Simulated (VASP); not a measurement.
# La2O3 (P-3m1) in VASP: further runs

Runs on La2O3. Level: PBE. Tasks: single point.

Everything below comes from runs of VASP 6.6.1. Logs are shortened: lines on timing, memory, paths and dates and some standing lists are left out, and cuts for length are marked.

### 1 The cell of the first run

Symmetry: P-3m1, No. 164, trigonal system. The conventional cell has a = 3.940 Å, b = 3.940 Å, c = 6.189 Å, α = 90.00°, β = 90.00°, γ = 120.00°. La (site symmetry 3m) has 7 O at 2.37 to 2.74 Å within 3.1 Å. O (site symmetry -3m) has 6 La at 2.74 Å and 6 O at 3.16 Å within 3.6 Å. O (site symmetry 3m) has 4 La at 2.37 to 2.46 Å and 6 O at 2.90 to 3.16 Å within 3.2 Å.

### 2 Single point, PBE

Contents of INCAR:

```
SYSTEM = La2O3
ALGO     = Normal         ! electronic algorithm
EDIFF    = 1E-7           ! SCF threshold, eV
ENCUT    = 520            ! plane-wave cutoff, eV
GGA      = PE             ! functional
ISIF     = 2              ! what is computed and relaxed
ISMEAR   = 0              ! smearing method
LASPH    = .True.         ! aspherical terms in the spheres
LCHARG   = .False.        ! write CHGCAR
LREAL    = .False.        ! projectors in reciprocal space
LWAVE    = .False.        ! write WAVECAR
NBANDS   = 28             ! bands
NELM     = 60             ! most SCF steps
PREC     = Accurate       ! precision mode
SIGMA    = 0.01           ! smearing width, eV
```

Contents of KPOINTS:

```
k-points
0
Gamma
  6 6 4
  0 0 0
```

Contents of POSCAR:

```
La2O3
1.0
    3.9403183544      0.0000000000      0.0000000000
   -1.9701591772      3.4124157939      0.0000000000
    0.0000000000      0.0000000000      6.1888353370
La O
2 3
Direct
    0.3333333333      0.6666666667      0.2473923120
    0.6666666667      0.3333333333      0.7526076880
    0.0000000000      0.0000000000      0.0000000000
    0.3333333333      0.6666666667      0.6452844952
    0.6666666667      0.3333333333      0.3547155048
```

Potentials or basis: VASP PAW PBE potentials, release 64 (La, O).

Command:

```bash
> cat potpaw_PBE.64/La/POTCAR potpaw_PBE.64/O/POTCAR > POTCAR
> mpirun -np 1 vasp_std > vasp.out
```

OUTCAR:

```text
SYSTEM = La2O3
   EDIFF = 1E-7
   ENCUT = 520
   GGA = PE
   ISIF = 2
   ISMEAR = 0
   LASPH = .True.
   LREAL = .False.
   NELM = 60
   PREC = Accurate

 ion  position               nearest neighbor table
   1  0.333  0.667  0.247-   5 2.37   5 2.37   5 2.37   4 2.46   3 2.74   3 2.74   3 2.74
   2  0.667  0.333  0.753-   4 2.37   4 2.37   4 2.37   5 2.46   3 2.74   3 2.74   3 2.74
   3  0.000  0.000  0.000-   1 2.74   2 2.74   1 2.74   2 2.74   2 2.74   1 2.74
   4  0.333  0.667  0.645-   2 2.37   2 2.37   2 2.37   1 2.46
   5  0.667  0.333  0.355-   1 2.37   1 2.37   1 2.37   2 2.46

  LATTYP: Found a hexagonal cell.
 ALAT       =     3.9403183544
 C/A-ratio  =     1.5706434812

  Lattice vectors:

 A1 = (   3.9403183544,   0.0000000000,   0.0000000000)
 A2 = (  -1.9701591772,   3.4124157939,   0.0000000000)
 A3 = (   0.0000000000,   0.0000000000,   6.1888353370)

Analysis of symmetry for initial positions (statically):
=====================================================================
 Subroutine PRICEL returns:
 Original cell was already a primitive cell.

 Routine SETGRP: Setting up the symmetry group for a
 hexagonal supercell.

 Subroutine GETGRP returns: Found 12 space group operations
 (whereof 12 operations were pure point group operations)
 out of a pool of 24 trial point group operations.

The static configuration has the point symmetry D_3d.

Analysis of symmetry for dynamics (positions and initial velocities):
=====================================================================
 Subroutine PRICEL returns:
 Original cell was already a primitive cell.

 Routine SETGRP: Setting up the symmetry group for a
 hexagonal supercell.

 Subroutine GETGRP returns: Found 12 space group operations
 (whereof 12 operations were pure point group operations)
 out of a pool of 24 trial point group operations.

The dynamic configuration has the point symmetry D_3d.

 Subroutine INISYM returns: Found 12 space group operations
 (whereof 12 operations are pure point group operations),
 and found     1 'primitive' translations

----------------------------------------------------------------------------------------

                                     Primitive cell

  volume of cell :      83.2151

  direct lattice vectors                    reciprocal lattice vectors
     3.940318354  0.000000000  0.000000000     0.253786600  0.146523762  0.000000000
    -1.970159177  3.412415794  0.000000000     0.000000000  0.293047524  0.000000000
     0.000000000  0.000000000  6.188835337     0.000000000  0.000000000  0.161581290

  length of vectors
     3.940318354  3.940318354  6.188835337     0.293047524  0.293047524  0.161581290

  position of ions in fractional coordinates (direct lattice)
     0.333333333  0.666666667  0.247392312
     0.666666667  0.333333333  0.752607688
     0.000000000  0.000000000  0.000000000
     0.333333333  0.666666667  0.645284495
     0.666666667  0.333333333  0.354715505

  ion indices of the primitive-cell ions
   primitive index   ion index
                 1           1
                 2           2
                 3           3
                 4           4
                 5           5

----------------------------------------------------------------------------------------

 KPOINTS: k-points

Automatic generation of k-mesh.
 Grid dimensions read from file:
 generate k-points for:    6    6    4

 Generating k-lattice:

  Cartesian coordinates                     Fractional coordinates (reciprocal lattice)
     0.042297767  0.024420627  0.000000000     0.166666667  0.000000000  0.000000000
     0.000000000  0.048841254  0.000000000     0.000000000  0.166666667  0.000000000
     0.000000000  0.000000000  0.040395323     0.000000000  0.000000000  0.250000000

  Length of vectors
     0.048841254  0.048841254  0.040395323

  Shift w.r.t. Gamma in fractional coordinates (k-lattice)
     0.000000000  0.000000000  0.000000000

 Subroutine IBZKPT returns following result:
 ===========================================

 Found     24 irreducible k-points:

 Following reciprocal coordinates:
            Coordinates               Weight
  0.000000  0.000000  0.000000      1.000000
  0.166667  0.000000  0.000000      6.000000
  0.333333  0.000000  0.000000      6.000000
  0.500000  0.000000  0.000000      3.000000
  0.166667  0.166667  0.000000      6.000000
  0.333333  0.166667  0.000000     12.000000
[... 16 lines left out ...]
  0.333333  0.166667  0.500000     12.000000
  0.333333  0.333333  0.500000      2.000000
   k-points           NKPTS =     24   k-points in BZ     NKDIM =     24   number of bands    NBANDS=     28
   number of dos      NEDOS =    301   number of ions     NIONS =      5
   total plane-waves  NPLWV =  43200
   dimension x,y,z NGX =    30 NGY =   30 NGZ =   48
   dimension x,y,z NGXF=    60 NGYF=   60 NGZF=   96
   ions per type =               2   3
   NGX,Y,Z   is equivalent  to a cutoff of  12.66, 12.66, 12.89 a.u.
   NGXF,Y,Z  is equivalent  to a cutoff of  25.31, 25.31, 25.79 a.u.
 SYSTEM =  La2O3
   PREC   = accura    normal or accurate (medium, high low for compatibility)
   ISTART =      0    job   : 0-new  1-cont  2-samecut
   ICHARG =      2    charge: 1-file 2-atom 10-const
   ISPIN  =      1    spin polarized calculation?
   LNONCOLLINEAR =      F non collinear calculations
   LSORBIT =      F    spin-orbit coupling
   LASPH  =      T    aspherical Exc in radial PAW
   ENCUT  =  520.0 eV  38.22 Ry    6.18 a.u.   7.33  7.33 11.51*2*pi/ulx,y,z
   NELM   =     60;   NELMIN=  2; NELMDL= -5     # of ELM steps
   EDIFF  = 0.1E-06   stopping-criterion for ELM
   LREAL  =      F    real-space projection
   EDIFFG = 0.1E-05   stopping-criterion for IOM
   NSW    =      0    number of steps for IOM
   IBRION =     -1    ionic relax: 0-MD 1-quasi-New 2-CG
   NFREE  =      0    steps in history (QN), initial steepest desc. (CG)
   ISIF   =      2    stress and relaxation
   ISYM   =      2    0-nonsym 1-usesym 2-fastsym
   POTIM  = 0.5000    time-step for ionic-motion
   TEBEG  =    0.0;   TEEND  =   0.0 temperature during run
   PSTRESS=    0.0 pullay stress
   NELECT =      40.0000    total number of electrons
   NUPDOWN=      -1.0000    fix difference up-down
   EMIN   =  10.00;   EMAX   =-10.00  energy-range for DOS
   EFERMI =   0.00;   METHOD = LEGACY
   ISMEAR =     0;   SIGMA  =   0.01  broadening in eV -4-tet -1-fermi 0-gaus
   EFERMI_NEDOS =   21; number of points for ismear=-14 and -15
   IALGO  =     38    algorithm
   IMIX   =      4    mixing-type and parameters
     AMIX     =   0.40;   BMIX     =  1.00
     AMIX_MAG =   1.60;   BMIX_MAG =  1.00
  volume/ion in A,a.u.               =      16.64       112.31
  Fermi-wavevector in a.u.,A,eV,Ry     =   1.282412  2.423407 22.375862  1.644579
  Thomas-Fermi vector in A             =   2.414725
   LORBIT       =      0    0 simple, 1 ext, 2 COOP (PROOUT), +10 PAW based schemes
   GGA     = PE    functional components
   LHFCALC =     F    Hartree Fock is set to
   AEXX    =    0.0000 exact exchange contribution
   IVDW    =     0    specifies the selected vdW correction
   LEPSILON=     F    determine dielectric tensor
   LRPA    =     F    only Hartree local field effects (RPA)
 non-spin polarized calculation
 Gauss-broadening in eV      SIGMA  =   0.01
  energy-cutoff  :      520.00
  volume of cell :       83.22
 maximum number of plane-waves:      2273
 NGX is ok and might be reduce to    30

 number of electron      39.9999988 magnetization

 Free energy of the ion-electron system (eV)
  ---------------------------------------------------
  ext. energy  EPLUGINS =         0.00000000
  ---------------------------------------------------
  free energy    TOTEN  =       -41.82510800 eV

  energy without entropy =      -41.82510800  energy(sigma->0) =      -41.82510800

 E-fermi :   5.8680     XC(G=0): -10.3850

 val. band max:        5.7993774210   @ k =   0.5000   0.0000   0.5000
 cond. band min:       9.6502030799   @ k =   0.5000   0.0000   0.0000
 fundamental gap:      3.8508256588
 Fermi energy:         5.8680427125

 k-point     1 :       0.0000    0.0000    0.0000
  band No.  band energies     occupation
      1     -24.0588      2.00000
      2     -23.8403      2.00000
      3     -11.0756      2.00000
      4      -9.8489      2.00000
      5      -9.3897      2.00000
      6      -7.5229      2.00000
[... 20 lines left out ...]
     27      11.1082      0.00000
     28      11.2838      0.00000

 k-point     2 :       0.1667    0.0000    0.0000
  band No.  band energies     occupation
      1     -24.0155      2.00000
      2     -23.8220      2.00000
      3     -11.0939      2.00000
      4     -10.3065      2.00000
      5      -9.6780      2.00000
      6      -7.6208      2.00000
[... 20 lines left out ...]
     27      11.2267      0.00000
     28      11.2936      0.00000

 k-point     3 :       0.3333    0.0000    0.0000
  band No.  band energies     occupation
      1     -23.9192      2.00000
      2     -23.7925      2.00000
      3     -11.2877      2.00000
      4     -11.0226      2.00000
      5      -9.7066      2.00000
      6      -7.7927      2.00000
[... 20 lines left out ...]
     27      11.1770      0.00000
     28      11.1815      0.00000

 k-point     4 :       0.5000    0.0000    0.0000
  band No.  band energies     occupation
      1     -23.8591      2.00000
      2     -23.7886      2.00000
      3     -11.3972      2.00000
      4     -11.3647      2.00000
      5      -9.5015      2.00000
      6      -8.1055      2.00000
[... 578 lines left out ...]
     27      11.1514      0.00000
     28      11.2295      0.00000

 k-point    23 :       0.3333    0.1667    0.5000
  band No.  band energies     occupation
      1     -23.8299      2.00000
      2     -23.8174      2.00000
      3     -11.5030      2.00000
      4     -11.3054      2.00000
      5      -9.6106      2.00000
      6      -7.9101      2.00000
[... 20 lines left out ...]
     27      11.1343      0.00000
     28      11.1408      0.00000

 k-point    24 :       0.3333    0.3333    0.5000
  band No.  band energies     occupation
      1     -23.8073      2.00000
      2     -23.8073      2.00000
      3     -11.4539      2.00000
      4     -11.4539      2.00000
      5      -9.8524      2.00000
      6      -8.1051      2.00000
[... 20 lines left out ...]
     27      11.1077      0.00000
     28      11.1474      0.00000

------------------------ aborting loop because EDIFF is reached ----------------------------------------

  FORCE on cell =-STRESS in cart. coord.  units (eV):
  Direction    XX          YY          ZZ          XY          YZ          ZX
  --------------------------------------------------------------------------------------
  -------------------------------------------------------------------------------------
  Total       -0.1610903     -0.1610903     -0.1339767      0.0000000      0.0000000      0.0000000
  in kB       -3.1015435     -3.1015435     -2.5795129      0.0000000      0.0000000      0.0000000
  external PRESSURE =      -2.9275333 kB  Pullay stress =       0.0000000 kB

 VOLUME and BASIS-vectors are now :
 -----------------------------------------------------------------------------
  energy-cutoff  :      520.00
  volume of cell :       83.22
      direct lattice vectors                 reciprocal lattice vectors
     3.940318354  0.000000000  0.000000000     0.253786600  0.146523762  0.000000000
    -1.970159177  3.412415794  0.000000000     0.000000000  0.293047524  0.000000000
     0.000000000  0.000000000  6.188835337     0.000000000  0.000000000  0.161581290

 POSITION                                       TOTAL-FORCE (eV/Angst)
 -----------------------------------------------------------------------------------
     -0.00000      2.27494      1.53107        -0.000000      0.000000      0.012642
      1.97016      1.13747      4.65777         0.000000     -0.000000     -0.012642
      0.00000      0.00000      0.00000        -0.000000      0.000000      0.000000
     -0.00000      2.27494      3.99356        -0.000000      0.000000      0.004508
      1.97016      1.13747      2.19528         0.000000     -0.000000     -0.004508
 -----------------------------------------------------------------------------------
    total drift:                               -0.000000      0.000000     -0.000000

  FREE ENERGIE OF THE ION-ELECTRON SYSTEM (eV)
  ---------------------------------------------------
  free  energy   TOTEN  =       -41.8251079995 eV

  energy  without entropy=      -41.8251079995  energy(sigma->0) =      -41.82510800
```

Wall time 1.7 min (1 thread of Intel Xeon Platinum 8488C (Sapphire Rapids), shared host); peak memory 0.22 GiB.

What came out:

| Quantity | Value |
| --- | --- |
| Free energy | -41.8251 eV |
| Pressure | -0.3 GPa |
| Largest force | 0.013 eV/Å |
| Band gap on the k mesh | 3.85 eV (least direct gap 3.98 eV) |

Forces in eV/Å, atoms in the order of the input:
```
La   0.000  0.000  0.013
La   0.000  0.000 -0.013
O    0.000  0.000  0.000
O    0.000  0.000  0.005
O    0.000  0.000 -0.005
```

Caveat: spin-orbit coupling is left out, which moves the levels of the heavy elements. A k mesh can miss the band edges.

(Part 1 of 2 ends here.)
